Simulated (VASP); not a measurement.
# CdSe (F-43m) in VASP: a series of runs

The runs below take CdSe through relaxation of the atoms, single point, with PBE.

Program: VASP 6.6.1. These are calculated values, not measurements. Logs are shortened: lines on timing, memory, paths and dates and some standing lists are left out, and cuts for length are marked.

## 1. The cell of the first run

It takes space group F-43m (No. 216, cubic). Conventional cell: a = 6.135 Å, b = 6.135 Å, c = 6.135 Å, α = 90.00°, β = 90.00°, γ = 90.00°. Cd (site symmetry -43m) has 4 Se at 2.66 Å within 3.5 Å. Se (site symmetry -43m) has 4 Cd at 2.66 Å within 3.5 Å.

## 2. Relaxation of the atoms, PBE (strained cell)

Contents of INCAR:

```
SYSTEM = CdSe
PREC = Accurate
ENCUT = 450
EDIFF = 1E-7
ISMEAR = 0
SIGMA = 0.02
LREAL = .FALSE.
LASPH = .TRUE.
NELM = 120
ALGO = Normal
ISIF = 2
LWAVE = .FALSE.
LCHARG = .FALSE.
GGA = PE
IBRION = 2
NSW = 60
EDIFFG = -0.002
GGA_COMPAT = .FALSE.
NELMIN = 4
```

Contents of KPOINTS:

```
Automatic mesh
0
G
  8 8 8
  0 0 0
```

Contents of POSCAR:

```
CdSe
1.0
    0.0000000000      3.0674035192      3.0674035192
    3.0674035192      0.0000000000      3.0674035192
    3.0674035192      3.0674035192      0.0000000000
Cd Se
1 1
Direct
    0.0000000000      0.0000000000      0.0000000000
    0.2500000000      0.2500000000      0.2500000000
```

Potentials or basis: VASP PAW PBE potentials, release 64 (Cd, Se).

The run is started by

```console
cat potpaw_PBE.64/Cd/POTCAR potpaw_PBE.64/Se/POTCAR > POTCAR
mpirun -np 1 vasp_std > vasp.out
```

OUTCAR:

```text
SYSTEM = CdSe
   PREC = Accurate
   ENCUT = 450
   EDIFF = 1E-7
   ISMEAR = 0
   LREAL = .FALSE.
   LASPH = .TRUE.
   NELM = 120
   ISIF = 2
   GGA = PE
   IBRION = 2
   NSW = 60
   EDIFFG = -0.002
   NELMIN = 4

 ion  position               nearest neighbor table
   1  0.000  0.000  0.000-   2 2.66   2 2.66   2 2.66   2 2.66
   2  0.250  0.250  0.250-   1 2.66   1 2.66   1 2.66   1 2.66

  LATTYP: Found a face centered cubic cell.
 ALAT       =     6.1348070384

  Lattice vectors:

 A1 = (   0.0000000000,   3.0674035192,   3.0674035192)
 A2 = (   3.0674035192,   0.0000000000,   3.0674035192)
 A3 = (   3.0674035192,   3.0674035192,   0.0000000000)

Analysis of symmetry for initial positions (statically):
=====================================================================
 Subroutine PRICEL returns:
 Original cell was already a primitive cell.

 Routine SETGRP: Setting up the symmetry group for a
 face centered cubic supercell.

 Subroutine GETGRP returns: Found 24 space group operations
 (whereof 24 operations were pure point group operations)
 out of a pool of 48 trial point group operations.

The static configuration has the point symmetry T_d .

Analysis of symmetry for dynamics (positions and initial velocities):
=====================================================================
 Subroutine PRICEL returns:
 Original cell was already a primitive cell.

 Routine SETGRP: Setting up the symmetry group for a
 face centered cubic supercell.

 Subroutine GETGRP returns: Found 24 space group operations
 (whereof 24 operations were pure point group operations)
 out of a pool of 48 trial point group operations.

The dynamic configuration has the point symmetry T_d .

 Subroutine INISYM returns: Found 24 space group operations
 (whereof 24 operations are pure point group operations),
 and found     1 'primitive' translations

----------------------------------------------------------------------------------------

                                     Primitive cell

  volume of cell :      57.7222

  direct lattice vectors                    reciprocal lattice vectors
     0.000000000  3.067403519  3.067403519    -0.163004312  0.163004312  0.163004312
     3.067403519  0.000000000  3.067403519     0.163004312 -0.163004312  0.163004312
     3.067403519  3.067403519  0.000000000     0.163004312  0.163004312 -0.163004312

  length of vectors
     4.337963658  4.337963658  4.337963658     0.282331750  0.282331750  0.282331750

  position of ions in fractional coordinates (direct lattice)
     0.000000000  0.000000000  0.000000000
     0.250000000  0.250000000  0.250000000

  ion indices of the primitive-cell ions
   primitive index   ion index
                 1           1
                 2           2

----------------------------------------------------------------------------------------

 KPOINTS: Automatic mesh

Automatic generation of k-mesh.
 Grid dimensions read from file:
 generate k-points for:    8    8    8

 Generating k-lattice:

  Cartesian coordinates                     Fractional coordinates (reciprocal lattice)
    -0.020375539  0.020375539  0.020375539     0.125000000  0.000000000  0.000000000
     0.020375539 -0.020375539  0.020375539     0.000000000  0.125000000  0.000000000
     0.020375539  0.020375539 -0.020375539     0.000000000  0.000000000  0.125000000

  Length of vectors
     0.035291469  0.035291469  0.035291469

  Shift w.r.t. Gamma in fractional coordinates (k-lattice)
     0.000000000  0.000000000  0.000000000

 Subroutine IBZKPT returns following result:
 ===========================================

 Found     29 irreducible k-points:

 Following reciprocal coordinates:
            Coordinates               Weight
  0.000000  0.000000  0.000000      1.000000
  0.125000  0.000000  0.000000      8.000000
  0.250000  0.000000  0.000000      8.000000
  0.375000  0.000000  0.000000      8.000000
  0.500000  0.000000  0.000000      4.000000
  0.125000  0.125000  0.000000      6.000000
[... 16 lines left out ...]
  0.500000  0.250000  0.125000     48.000000
 -0.375000  0.250000  0.125000     24.000000
 [... further k-points ...]
   k-points           NKPTS =     29   k-points in BZ     NKDIM =     29   number of bands    NBANDS=     13
   number of dos      NEDOS =    301   number of ions     NIONS =      2
   total plane-waves  NPLWV =  27000
   dimension x,y,z NGX =    30 NGY =   30 NGZ =   30
   dimension x,y,z NGXF=    60 NGYF=   60 NGZF=   60
   ions per type =               1   1
   NGX,Y,Z   is equivalent  to a cutoff of  11.50, 11.50, 11.50 a.u.
   NGXF,Y,Z  is equivalent  to a cutoff of  22.99, 22.99, 22.99 a.u.
 SYSTEM =  CdSe
   PREC   = accura    normal or accurate (medium, high low for compatibility)
   ISTART =      0    job   : 0-new  1-cont  2-samecut
   ICHARG =      2    charge: 1-file 2-atom 10-const
   ISPIN  =      1    spin polarized calculation?
   LNONCOLLINEAR =      F non collinear calculations
   LSORBIT =      F    spin-orbit coupling
   LASPH  =      T    aspherical Exc in radial PAW
   ENCUT  =  450.0 eV  33.07 Ry    5.75 a.u.   7.50  7.50  7.50*2*pi/ulx,y,z
   NELM   =    120;   NELMIN=  4; NELMDL= -5     # of ELM steps
   EDIFF  = 0.1E-06   stopping-criterion for ELM
   LREAL  =      F    real-space projection
   EDIFFG = -.2E-02   stopping-criterion for IOM
   NSW    =     60    number of steps for IOM
   IBRION =      2    ionic relax: 0-MD 1-quasi-New 2-CG
   NFREE  =      1    steps in history (QN), initial steepest desc. (CG)
   ISIF   =      2    stress and relaxation
   ISYM   =      2    0-nonsym 1-usesym 2-fastsym
   POTIM  = 0.5000    time-step for ionic-motion
   TEBEG  =    0.0;   TEEND  =   0.0 temperature during run
   PSTRESS=    0.0 pullay stress
   NELECT =      18.0000    total number of electrons
   NUPDOWN=      -1.0000    fix difference up-down
   EMIN   =  10.00;   EMAX   =-10.00  energy-range for DOS
   EFERMI =   0.00;   METHOD = LEGACY
   ISMEAR =     0;   SIGMA  =   0.02  broadening in eV -4-tet -1-fermi 0-gaus
   EFERMI_NEDOS =   21; number of points for ismear=-14 and -15
   IALGO  =     38    algorithm
   IMIX   =      4    mixing-type and parameters
     AMIX     =   0.40;   BMIX     =  1.00
     AMIX_MAG =   1.60;   BMIX_MAG =  1.00
  volume/ion in A,a.u.               =      28.86       194.76
  Fermi-wavevector in a.u.,A,eV,Ry     =   1.110158  2.097894 16.768508  1.232451
  Thomas-Fermi vector in A             =   2.246706
   LORBIT       =      0    0 simple, 1 ext, 2 COOP (PROOUT), +10 PAW based schemes
   GGA     = PE    functional components
   LHFCALC =     F    Hartree Fock is set to
   AEXX    =    0.0000 exact exchange contribution
   IVDW    =     0    specifies the selected vdW correction
   LEPSILON=     F    determine dielectric tensor
   LRPA    =     F    only Hartree local field effects (RPA)
 conjugate gradient relaxation of ions
 non-spin polarized calculation
 Gauss-broadening in eV      SIGMA  =   0.02
  energy-cutoff  :      450.00
  volume of cell :       57.72
 maximum number of plane-waves:      1283
   NGX = 15   NGY = 15   NGZ = 15

 number of electron      18.0000001 magnetization

 Free energy of the ion-electron system (eV)
  ---------------------------------------------------
  ext. energy  EPLUGINS =         0.00000000
  ---------------------------------------------------
  free energy    TOTEN  =        -5.48801667 eV

  energy without entropy =       -5.48801667  energy(sigma->0) =       -5.48801667

 E-fermi :   0.8776     XC(G=0):  -8.7686

 val. band max:        0.7406232665   @ k =   0.0000   0.0000   0.0000
 cond. band min:       1.2959458604   @ k =   0.0000   0.0000   0.0000
 fundamental gap:      0.5553225939
 Fermi energy:         0.8776112467

 k-point     1 :       0.0000    0.0000    0.0000
  band No.  band energies     occupation
      1     -11.7116      2.00000
      2      -7.1103      2.00000
      3      -7.1103      2.00000
      4      -7.1103      2.00000
      5      -6.7630      2.00000
      6      -6.7630      2.00000
      7       0.7406      2.00000
      8       0.7406      2.00000
      9       0.7406      2.00000
     10       1.2959      0.00000
     11       6.6742      0.00000
     12       6.6742      0.00000
     13       6.6742      0.00000

 k-point     2 :       0.1250    0.0000    0.0000
  band No.  band energies     occupation
      1     -11.6611      2.00000
      2      -7.0943      2.00000
      3      -7.0943      2.00000
      4      -7.0638      2.00000
      5      -6.7638      2.00000
      6      -6.7638      2.00000
      7      -0.4517      2.00000
      8       0.6215      2.00000
      9       0.6215      2.00000
     10       2.2936      0.00000
     11       6.4586      0.00000
     12       6.8704      0.00000
     13       6.8704      0.00000

 k-point     3 :       0.2500    0.0000    0.0000
  band No.  band energies     occupation
      1     -11.5378      2.00000
      2      -7.0593      2.00000
      3      -7.0593      2.00000
      4      -6.9078      2.00000
      5      -6.7609      2.00000
      6      -6.7609      2.00000
      7      -1.8612      2.00000
      8       0.3580      2.00000
      9       0.3580      2.00000
     10       2.9919      0.00000
     11       6.6681      0.00000
     12       7.1789      0.00000
     13       7.1789      0.00000
[... 305 lines left out ...]
 k-point    23 :       0.5000    0.2500    0.1250
  band No.  band energies     occupation
      1     -11.3477      2.00000
      2      -6.9937      2.00000
      3      -6.9775      2.00000
      4      -6.8037      2.00000
      5      -6.7423      2.00000
      6      -6.5366      2.00000
      7      -2.9154      2.00000
      8      -1.0417      2.00000
      9      -0.2795      2.00000
     10       4.4978      0.00000
     11       6.1173      0.00000
     12       7.0806      0.00000
     13       8.4972      0.00000

 k-point    24 :      -0.3750    0.2500    0.1250
  band No.  band energies     occupation
      1     -11.3069      2.00000
      2      -6.9887      2.00000
      3      -6.9662      2.00000
      4      -6.7804      2.00000
      5      -6.7475      2.00000
      6      -6.4060      2.00000
      7      -3.2646      2.00000
      8      -1.1599      2.00000
      9      -0.4244      2.00000
     10       4.5388      0.00000
     11       6.2140      0.00000
     12       7.5223      0.00000
     13       8.6844      0.00000

 [... further k-points ...]

------------------------ aborting loop because EDIFF is reached ----------------------------------------

  FORCE on cell =-STRESS in cart. coord.  units (eV):
  Direction    XX          YY          ZZ          XY          YZ          ZX
  --------------------------------------------------------------------------------------
  -------------------------------------------------------------------------------------
  Total        0.5706771      0.5706771      0.5706771     -0.0000000      0.0000000     -0.0000000
  in kB       15.8401145     15.8401145     15.8401145     -0.0000000      0.0000000     -0.0000000
  external PRESSURE =      15.8401145 kB  Pullay stress =       0.0000000 kB

 VOLUME and BASIS-vectors are now :
 -----------------------------------------------------------------------------
  energy-cutoff  :      450.00
  volume of cell :       57.72
      direct lattice vectors                 reciprocal lattice vectors
     0.000000000  3.067403519  3.067403519    -0.163004312  0.163004312  0.163004312
     3.067403519  0.000000000  3.067403519     0.163004312 -0.163004312  0.163004312
     3.067403519  3.067403519  0.000000000     0.163004312  0.163004312 -0.163004312

 POSITION                                       TOTAL-FORCE (eV/Angst)
 -----------------------------------------------------------------------------------
      0.00000      0.00000      0.00000         0.000000     -0.000000     -0.000000
      1.53370      1.53370      1.53370        -0.000000      0.000000      0.000000
 -----------------------------------------------------------------------------------
    total drift:                                0.000000      0.000000      0.000000

  FREE ENERGIE OF THE ION-ELECTRON SYSTEM (eV)
  ---------------------------------------------------
  free  energy   TOTEN  =        -5.4880166734 eV

  energy  without entropy=       -5.4880166734  energy(sigma->0) =       -5.48801667

 reached required accuracy - stopping structural energy minimisation
```

Wall time 25 s (1 thread of Intel Xeon (Emerald Rapids), shared host); peak memory 0.17 GiB.

Results:

```
Free energy             : -5.4880 eV
Pressure after relaxing : 1.6 GPa
Band gap on the k mesh  : 0.56 eV
```

Final structure:
```
CELL_PARAMETERS angstrom
0.00000 3.06740 3.06740
3.06740 0.00000 3.06740
3.06740 3.06740 0.00000
ATOMIC_POSITIONS crystal
Cd 0.00000 0.00000 0.00000
Se 0.25000 0.25000 0.25000
```

Caveat: the cell differs from its parent crystal (strained cell); the relaxation stopped at its first step, so nothing moved; semilocal functionals underestimate gaps, and a narrow one can read as zero.

## 3. Single point, PBE

Contents of INCAR:

```
ALGO     = Normal         # electronic algorithm
EDIFF    = 1E-6           # SCF threshold, eV
ENCUT    = 500            # plane-wave cutoff, eV
GGA      = PE             # functional
GGA_COMPAT= False        
ISIF     = 2              # what is computed and relaxed
ISMEAR   = 0              # smearing method
LASPH    = True           # aspherical terms in the spheres
LCHARG   = True           # write CHGCAR
LELF     = True           # ELF
LREAL    = False          # projectors in reciprocal space
LVHAR    = True         
LWAVE    = False          # write WAVECAR
NBANDS   = 16             # bands
NELM     = 120            # most SCF steps
PREC     = Accurate       # precision mode
SIGMA    = 0.01           # smearing width, eV
```

Contents of KPOINTS:

```
k-points
0
Gamma
  8 8 8
```

POSCAR is that of step 2.

Potentials or basis: VASP PAW PBE potentials, release 64 (Cd, Se).

The run is started by

```console
cat potpaw_PBE.64/Cd/POTCAR potpaw_PBE.64/Se/POTCAR > POTCAR
mpirun -np 1 vasp_std > vasp.out
```

Run time: 37 s. Hardware: 1 thread of Intel Xeon 8481C, shared host; peak memory 0.18 GiB.

The run converged. Its results:

```
Free energy            : -5.4888 eV
Pressure               : 1.7 GPa
Band gap on the k mesh : 0.56 eV
```

Levels at points of the mesh, in eV from the valence-band top:
```csv
k point,band 7,band 8,band 9,band 10,band 11,band 12
"(0.00, 0.00, 0.00)",0.00,0.00,0.00,0.56,5.93,5.93
"(0.50, 0.00, 0.00)",-4.24,-0.71,-0.71,2.36,6.44,6.44
"(0.50, 0.50, 0.00)",-3.96,-1.77,-1.77,3.19,3.73,9.00
```

Caveat: semilocal functionals underestimate gaps, and a narrow one can read as zero.

## 4. Single point, PBE (strained cell)

Contents of INCAR:

```
PREC = Accurate
ENCUT = 500
EDIFF = 1E-6
ISMEAR = 0
SIGMA = 0.02
LREAL = False
LASPH = True
NELM = 120
ALGO = Normal
ISIF = 2
LWAVE = False
LCHARG = False
GGA = PE
NBANDS = 16
GGA_COMPAT = False
```

Contents of KPOINTS:

```
regular mesh
0
Gamma
  8 8 8
```

POSCAR is that of step 3.

Potentials or basis: VASP PAW PBE potentials, release 64 (Cd, Se).

The run is started by

```console
cat potpaw_PBE.64/Cd/POTCAR potpaw_PBE.64/Se/POTCAR > POTCAR
mpirun -np 1 vasp_std > vasp.out
```

OUTCAR:

```text
PREC = Accurate
   ENCUT = 500
   EDIFF = 1E-6
   ISMEAR = 0
   LREAL = False
   LASPH = True
   NELM = 120
   ISIF = 2
   GGA = PE

 ion  position               nearest neighbor table
   1  0.000  0.000  0.000-   2 2.66   2 2.66   2 2.66   2 2.66
   2  0.250  0.250  0.250-   1 2.66   1 2.66   1 2.66   1 2.66

  LATTYP: Found a face centered cubic cell.
 ALAT       =     6.1348070384

  Lattice vectors:

 A1 = (   0.0000000000,   3.0674035192,   3.0674035192)
[... 641 lines left out ...]

------------------------ aborting loop because EDIFF is reached ----------------------------------------

  FORCE on cell =-STRESS in cart. coord.  units (eV):
  Direction    XX          YY          ZZ          XY          YZ          ZX
  --------------------------------------------------------------------------------------
  -------------------------------------------------------------------------------------
  Total        0.6178024      0.6178024      0.6178024      0.0000000      0.0000000      0.0000000
  in kB       17.1481571     17.1481571     17.1481571      0.0000000      0.0000000      0.0000000
  external PRESSURE =      17.1481571 kB  Pullay stress =       0.0000000 kB

 VOLUME and BASIS-vectors are now :
 -----------------------------------------------------------------------------
  energy-cutoff  :      500.00
  volume of cell :       57.72
      direct lattice vectors                 reciprocal lattice vectors
     0.000000000  3.067403519  3.067403519    -0.163004312  0.163004312  0.163004312
     3.067403519  0.000000000  3.067403519     0.163004312 -0.163004312  0.163004312
     3.067403519  3.067403519  0.000000000     0.163004312  0.163004312 -0.163004312

 POSITION                                       TOTAL-FORCE (eV/Angst)
 -----------------------------------------------------------------------------------
      0.00000      0.00000      0.00000         0.000000     -0.000000      0.000000
      1.53370      1.53370      1.53370        -0.000000      0.000000     -0.000000
 -----------------------------------------------------------------------------------
    total drift:                                0.000000      0.000000      0.000000

  FREE ENERGIE OF THE ION-ELECTRON SYSTEM (eV)
  ---------------------------------------------------
  free  energy   TOTEN  =        -5.4887762146 eV

  energy  without entropy=       -5.4887762146  energy(sigma->0) =       -5.48877621
```

OSZICAR:

```text
N       E                     dE             d eps       ncg     rms          rms(c)
DAV:   1     0.100091258957E+03    0.10009E+03   -0.86350E+03   952   0.973E+02
DAV:   2    -0.212207542175E+01   -0.10221E+03   -0.96970E+02  1128   0.238E+02
DAV:   3    -0.585127980202E+01   -0.37292E+01   -0.37242E+01  1096   0.471E+01
DAV:   4    -0.586751186874E+01   -0.16232E-01   -0.16232E-01  1176   0.309E+00
DAV:   5    -0.586762049206E+01   -0.10862E-03   -0.10862E-03  1112   0.218E-01    0.589E+00
DAV:   6    -0.550894738123E+01    0.35867E+00   -0.54793E-01  1368   0.868E+00    0.470E+00
DAV:   7    -0.548754173788E+01    0.21406E-01   -0.14102E-01  1088   0.249E+00    0.204E+00
DAV:   8    -0.548846458020E+01   -0.92284E-03   -0.13058E-02  1064   0.137E+00    0.245E-01
DAV:   9    -0.548865840273E+01   -0.19382E-03   -0.13897E-03  1120   0.473E-01    0.463E-02
DAV:  10    -0.548872680051E+01   -0.68398E-04   -0.15497E-04  1200   0.153E-01    0.434E-02
DAV:  11    -0.548877644040E+01   -0.49640E-04   -0.81375E-05  1120   0.566E-02    0.164E-02
DAV:  12    -0.548877621457E+01    0.22582E-06   -0.19070E-06  1008   0.165E-02
   1 F= -.54887762E+01 E0= -.54887762E+01  d E =-.151371E-17
```

stdout:

```text
POSCAR found type information on POSCAR CdSe
 POSCAR found :  2 types and       2 ions
 scaLAPACK will be used
 LDA part: xc-table for (Slater+PW92), standard interpolation
 POSCAR, INCAR and KPOINTS ok, starting setup
 FFT: planning ... GRIDC
 FFT: planning ... GRID_SOFT
 FFT: planning ... GRID
 WAVECAR not read
 entering main loop
```

It took 17 s on 1 thread of Intel Xeon (Emerald Rapids), shared host; peak memory 0.18 GiB.

Results:

```
Free energy            : -5.4888 eV
Pressure               : 1.7 GPa
Band gap on the k mesh : 0.56 eV
```

Caveat: the cell differs from its parent crystal (strained cell); semilocal functionals underestimate gaps, and a narrow one can read as zero.

## 5. The runs side by side

| task | cell | cutoff (eV) | smearing | gap on the mesh (eV) | pressure (GPa) |
| --- | --- | --- | --- | --- | --- |
| relaxation of the atoms | atoms relaxed | 450 | gaussian 0.02 eV | 0.56 | 1.6 |
| single point | as given | 500 | gaussian 0.01 eV | 0.56 | 1.7 |
| single point | as given | 500 | gaussian 0.02 eV | 0.56 | 1.7 |

Alike in all rows: level PBE; potentials or basis VASP PAW PBE potentials, release 64 (Cd, Se); no spin polarisation; k mesh 8 × 8 × 8.

Caveats: semilocal functionals underestimate gaps, and a narrow one can read as zero; the relaxation stopped at its first step, so nothing moved (at least some runs).

Absolute energies hang on the potentials; compare differences alone.
